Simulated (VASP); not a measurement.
**TiRh3: single point with LDA**

The system is TiRh3.

```
Ti Rh
1.0
     3.77001    0.00000    0.00000
     0.00000    3.77001    0.00000
     0.00000    0.00000    3.77001
Ti Rh
1 3
Direct
  0.00000 0.00000 0.00000
  0.00000 0.50000 0.50000
  0.50000 0.00000 0.50000
  0.50000 0.50000 0.00000
```

```json
{"Program": "VASP 6.6.1", "Task": "single point", "Functional": "LDA", "Potentials or basis": "VASP PAW LDA potentials, release 64 (Ti_sv, Rh_pv)", "Cutoff": "500 eV", "k mesh": "5 × 5 × 5", "Occupations": "gaussian, width 0.05 eV", "Spin": "no spin polarisation", "Dipole correction": "no", "Further INCAR settings": "ALGO = Normal; EDIFF = 1e-06; NBANDS = 36"}
```

- Pressure: 0.8 GPa
- Band gap on the k mesh: zero (an odd number of electrons rules out a gap without spin polarisation)

Levels at points of the mesh, in eV from the Fermi level:
```tsv
k point	band 26	band 27	band 28	band 29	band 30	band 31
(0.00, 0.00, 0.00)	0.87	1.41	1.41	1.41	2.82	2.82
```

Run time: 25 s on 1 thread of Intel Xeon 8481C, on a shared host, peak memory 0.14 GiB.
